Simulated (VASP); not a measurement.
# Sb (R-3m) in VASP: single point with PBE

Aim: the single point of Sb with PBE.

Everything below comes from runs of VASP 6.6.1. Logs are shortened: lines on timing, memory, paths and dates and some standing lists are left out, and cuts for length are marked.

### 1 The cell of the first run

The typed cell holds 2 atoms: a = 4.162 Å, b = 4.162 Å, c = 4.162 Å, α = 59.95°, β = 59.95°, γ = 59.95°.

### 2 Single point, PBE (25.47 Å³/atom)

The input, INCAR:

```
ALGO = Normal ; EDIFF = 1E-6
ENCUT = 500 ; GGA = PE
GGA_COMPAT = F ; ISIF = 2
ISMEAR = -1 ; LASPH = T
LCHARG = F ; LREAL = F
LWAVE = F ; NBANDS = 12
NELM = 120 ; PREC = Accurate
SIGMA = 0.1
```

The input, KPOINTS:

```
k-points
0
Gamma
  11 11 11
```

The input, POSCAR:

```
Sb
1.0
    2.0796260226     -1.2006726440      3.3995463872
    0.0000000000      2.4013452880      3.3995463872
   -2.0796260226     -1.2006726440      3.3995463872
Sb
2
Direct
    0.2499640547      0.2499640547      0.2499640547
   -0.2499640547     -0.2499640547     -0.2499640547
```

Potentials or basis: VASP PAW PBE potentials, release 64 (Sb).

Run with:

```bash
$ cat potpaw_PBE.64/Sb/POTCAR > POTCAR
$ mpirun -np 1 vasp_std > vasp.out
```

OUTCAR:

```text
EDIFF = 1E-6
   ENCUT = 500
   GGA = PE
   ISIF = 2
   ISMEAR = -1
   LASPH = T
   LREAL = F
   NELM = 120
   PREC = Accurate

 ion  position               nearest neighbor table
   1  0.250  0.250  0.250-   2 2.94   2 2.94   2 2.94   2 2.94   2 2.94   2 2.94
   2  0.750  0.750  0.750-   1 2.94   1 2.94   1 2.94   1 2.94   1 2.94   1 2.94

  LATTYP: Found a trigonal (rhomboedric) cell.
 ALAT       =     4.1621358496
 COS(alpha) =     0.5006926264

  Lattice vectors:

 A1 = (   2.0796260226,  -1.2006726440,   3.3995463872)
 A2 = (   0.0000000000,   2.4013452880,   3.3995463872)
 A3 = (  -2.0796260226,  -1.2006726440,   3.3995463872)

Analysis of symmetry for initial positions (statically):
=====================================================================
 Subroutine PRICEL returns:
 Original cell was already a primitive cell.

 Routine SETGRP: Setting up the symmetry group for a
 trigonal (rhombohedral) supercell.

 Subroutine GETGRP returns: Found 12 space group operations
 (whereof 12 operations were pure point group operations)
 out of a pool of 12 trial point group operations.

The static configuration has the point symmetry D_3d.

Analysis of symmetry for dynamics (positions and initial velocities):
=====================================================================
 Subroutine PRICEL returns:
 Original cell was already a primitive cell.

 Routine SETGRP: Setting up the symmetry group for a
 trigonal (rhombohedral) supercell.

 Subroutine GETGRP returns: Found 12 space group operations
 (whereof 12 operations were pure point group operations)
 out of a pool of 12 trial point group operations.

The dynamic configuration has the point symmetry D_3d.

 Subroutine INISYM returns: Found 12 space group operations
 (whereof 12 operations are pure point group operations),
 and found     1 'primitive' translations

----------------------------------------------------------------------------------------

                                     Primitive cell

  volume of cell :      50.9310

  direct lattice vectors                    reciprocal lattice vectors
     2.079626023 -1.200672644  3.399546387     0.240427844 -0.138811080  0.098052297
     0.000000000  2.401345288  3.399546387     0.000000000  0.277622160  0.098052297
    -2.079626023 -1.200672644  3.399546387    -0.240427844 -0.138811080  0.098052297

  length of vectors
     4.162135850  4.162135850  4.162135850     0.294428798  0.294428798  0.294428798

  position of ions in fractional coordinates (direct lattice)
     0.249964055  0.249964055  0.249964055
     0.750035945  0.750035945  0.750035945

  ion indices of the primitive-cell ions
   primitive index   ion index
                 1           1
                 2           2

----------------------------------------------------------------------------------------

 KPOINTS: k-points

Automatic generation of k-mesh.
 Grid dimensions read from file:
 generate k-points for:   11   11   11

 Generating k-lattice:

  Cartesian coordinates                     Fractional coordinates (reciprocal lattice)
     0.021857077 -0.012619189  0.008913845     0.090909091  0.000000000  0.000000000
     0.000000000  0.025238378  0.008913845     0.000000000  0.090909091  0.000000000
    -0.021857077 -0.012619189  0.008913845     0.000000000  0.000000000  0.090909091

  Length of vectors
     0.026766254  0.026766254  0.026766254

  Shift w.r.t. Gamma in fractional coordinates (k-lattice)
     0.000000000  0.000000000  0.000000000

 Subroutine IBZKPT returns following result:
 ===========================================

 Found    146 irreducible k-points:

 Following reciprocal coordinates:
            Coordinates               Weight
  0.000000  0.000000  0.000000      1.000000
  0.090909  0.000000  0.000000      6.000000
  0.181818  0.000000 -0.000000      6.000000
  0.272727  0.000000 -0.000000      6.000000
  0.363636 -0.000000  0.000000      6.000000
  0.454545  0.000000 -0.000000      6.000000
[... 16 lines left out ...]
 -0.272727  0.181818  0.000000     12.000000
 -0.181818  0.181818  0.000000      6.000000
 [... further k-points ...]
   k-points           NKPTS =    146   k-points in BZ     NKDIM =    146   number of bands    NBANDS=     12
   number of dos      NEDOS =    301   number of ions     NIONS =      2
   total plane-waves  NPLWV =  27000
   dimension x,y,z NGX =    30 NGY =   30 NGZ =   30
   dimension x,y,z NGXF=    60 NGYF=   60 NGZF=   60
   ions per type =               2
   NGX,Y,Z   is equivalent  to a cutoff of  11.98, 11.98, 11.98 a.u.
   NGXF,Y,Z  is equivalent  to a cutoff of  23.97, 23.97, 23.97 a.u.
 SYSTEM =  unknown system
   PREC   = accura    normal or accurate (medium, high low for compatibility)
   ISTART =      0    job   : 0-new  1-cont  2-samecut
   ICHARG =      2    charge: 1-file 2-atom 10-const
   ISPIN  =      1    spin polarized calculation?
   LNONCOLLINEAR =      F non collinear calculations
   LSORBIT =      F    spin-orbit coupling
   LASPH  =      T    aspherical Exc in radial PAW
   ENCUT  =  500.0 eV  36.75 Ry    6.06 a.u.   7.59  7.59  7.59*2*pi/ulx,y,z
   NELM   =    120;   NELMIN=  2; NELMDL= -5     # of ELM steps
   EDIFF  = 0.1E-05   stopping-criterion for ELM
   LREAL  =      F    real-space projection
   EDIFFG = 0.1E-04   stopping-criterion for IOM
   NSW    =      0    number of steps for IOM
   IBRION =     -1    ionic relax: 0-MD 1-quasi-New 2-CG
   NFREE  =      0    steps in history (QN), initial steepest desc. (CG)
   ISIF   =      2    stress and relaxation
   ISYM   =      2    0-nonsym 1-usesym 2-fastsym
   POTIM  = 0.5000    time-step for ionic-motion
   TEBEG  =    0.0;   TEEND  =   0.0 temperature during run
   PSTRESS=    0.0 pullay stress
   NELECT =      10.0000    total number of electrons
   NUPDOWN=      -1.0000    fix difference up-down
   EMIN   =  10.00;   EMAX   =-10.00  energy-range for DOS
   EFERMI =   0.00;   METHOD = LEGACY
   ISMEAR =    -1;   SIGMA  =   0.10  broadening in eV -4-tet -1-fermi 0-gaus
   EFERMI_NEDOS =   21; number of points for ismear=-14 and -15
   IALGO  =     38    algorithm
   IMIX   =      4    mixing-type and parameters
     AMIX     =   0.40;   BMIX     =  1.00
     AMIX_MAG =   1.60;   BMIX_MAG =  1.00
  volume/ion in A,a.u.               =      25.47       171.85
  Fermi-wavevector in a.u.,A,eV,Ry     =   0.951512  1.798096 12.318368  0.905375
  Thomas-Fermi vector in A             =   2.079989
   LORBIT       =      0    0 simple, 1 ext, 2 COOP (PROOUT), +10 PAW based schemes
   GGA     = PE    functional components
   LHFCALC =     F    Hartree Fock is set to
   AEXX    =    0.0000 exact exchange contribution
   IVDW    =     0    specifies the selected vdW correction
   LEPSILON=     F    determine dielectric tensor
   LRPA    =     F    only Hartree local field effects (RPA)
 non-spin polarized calculation
  energy-cutoff  :      500.00
  volume of cell :       50.93
 maximum number of plane-waves:      1313
   NGX = 15   NGY = 15   NGZ = 15

 number of electron      10.0000002 magnetization

 Free energy of the ion-electron system (eV)
  ---------------------------------------------------
  ext. energy  EPLUGINS =         0.00000000
  ---------------------------------------------------
  free energy    TOTEN  =        -7.87218423 eV

  energy without entropy =       -7.84428354  energy(sigma->0) =       -7.85823388

 E-fermi :   9.2877     XC(G=0): -10.3158

 val. band max:        9.1376718642   @ k =  -0.4545   0.3636   0.2727
 cond. band min:       9.3428944562   @ k =   0.3636  -0.0000   0.0000
 fundamental gap:      0.2052225920
 Fermi energy:         9.2876647445

 k-point     1 :       0.0000    0.0000    0.0000
  band No.  band energies     occupation
      1      -4.4395      2.00000
      2       5.8052      2.00000
      3       7.3253      2.00000
      4       7.3394      2.00000
      5       7.3394      2.00000
      6      12.9482      0.00000
      7      12.9482      0.00000
      8      12.9530      0.00000
      9      13.8630      0.00000
     10      13.8778      0.00000
     11      13.8778      0.00000
     12      15.7671      0.00000

 k-point     2 :       0.0909    0.0000    0.0000
  band No.  band energies     occupation
      1      -4.3340      2.00000
      2       4.9122      2.00000
      3       7.3426      2.00000
      4       7.3547      2.00000
      5       7.9923      2.00000
      6      12.4263      0.00000
      7      12.4291      0.00000
      8      12.6248      0.00000
      9      13.7313      0.00000
     10      14.0574      0.00000
     11      14.0710      0.00000
     12      16.5385      0.00000

 k-point     3 :       0.1818    0.0000   -0.0000
  band No.  band energies     occupation
      1      -4.0179      2.00000
      2       3.4597      2.00000
      3       7.4046      2.00000
      4       7.4156      2.00000
      5       8.7219      1.99304
      6      11.4286      0.00000
      7      11.4295      0.00000
      8      11.9127      0.00000
      9      13.9141      0.00000
     10      14.6189      0.00000
     11      14.6333      0.00000
     12      18.2364      0.00000
[... 286 lines left out ...]
 k-point    23 :      -0.2727    0.1818    0.0000
  band No.  band energies     occupation
      1      -2.6699      2.00000
      2       0.9923      2.00000
      3       5.0074      2.00000
      4       8.0113      1.99999
      5       8.6979      1.99452
      6       9.4544      0.31769
      7      10.8907      0.00000
      8      14.1575      0.00000
      9      14.6181      0.00000
     10      15.4728      0.00000
     11      18.4866      0.00000
     12      19.2848      0.00000

 k-point    24 :      -0.1818    0.1818    0.0000
  band No.  band energies     occupation
      1      -3.3226      2.00000
      2       2.0376      2.00000
      3       5.4707      2.00000
      4       8.7593      1.98991
      5       8.9937      1.89953
      6       9.5738      0.10816
      7      10.2837      0.00009
      8      13.8745      0.00000
      9      14.0873      0.00000
     10      14.8043      0.00000
     11      17.7507      0.00000
     12      17.7811      0.00000

 [... further k-points ...]

------------------------ aborting loop because EDIFF is reached ----------------------------------------

  FORCE on cell =-STRESS in cart. coord.  units (eV):
  Direction    XX          YY          ZZ          XY          YZ          ZX
  --------------------------------------------------------------------------------------
  -------------------------------------------------------------------------------------
  Total        4.2413559      4.2413559      4.2365670     -0.0000000     -0.0000000      0.0000000
  in kB      133.4237735    133.4237735    133.2731263     -0.0000000     -0.0000000      0.0000000
  external PRESSURE =     133.3735578 kB  Pullay stress =       0.0000000 kB

 VOLUME and BASIS-vectors are now :
 -----------------------------------------------------------------------------
  energy-cutoff  :      500.00
  volume of cell :       50.93
      direct lattice vectors                 reciprocal lattice vectors
     2.079626023 -1.200672644  3.399546387     0.240427844 -0.138811080  0.098052297
     0.000000000  2.401345288  3.399546387     0.000000000  0.277622160  0.098052297
    -2.079626023 -1.200672644  3.399546387    -0.240427844 -0.138811080  0.098052297

 POSITION                                       TOTAL-FORCE (eV/Angst)
 -----------------------------------------------------------------------------------
      0.00000      0.00000      2.54929         0.000000      0.000000      0.000647
      0.00000      0.00000      7.64935         0.000000      0.000000     -0.000647
 -----------------------------------------------------------------------------------
    total drift:                               -0.000000      0.000000     -0.000000

  FREE ENERGIE OF THE ION-ELECTRON SYSTEM (eV)
  ---------------------------------------------------
  free  energy   TOTEN  =        -7.8721842296 eV

  energy  without entropy=       -7.8442835395  energy(sigma->0) =       -7.85823388
```

Run time: 58 s. Hardware: 1 thread of Intel Xeon 8481C, shared host; peak memory 0.22 GiB.

What came out:

| Item | Value |
| --- | --- |
| Free energy | -7.8722 eV |
| Pressure | 13.3 GPa |
| Band gap on the k mesh | zero (bands 5 and 6 overlap by 0.72 eV) |

Caveat: the cell stands under pressure; spin-orbit coupling is left out, which moves the levels of the heavy elements.

The gap in the log of VASP goes by the Fermi energy; the results here count the filled bands.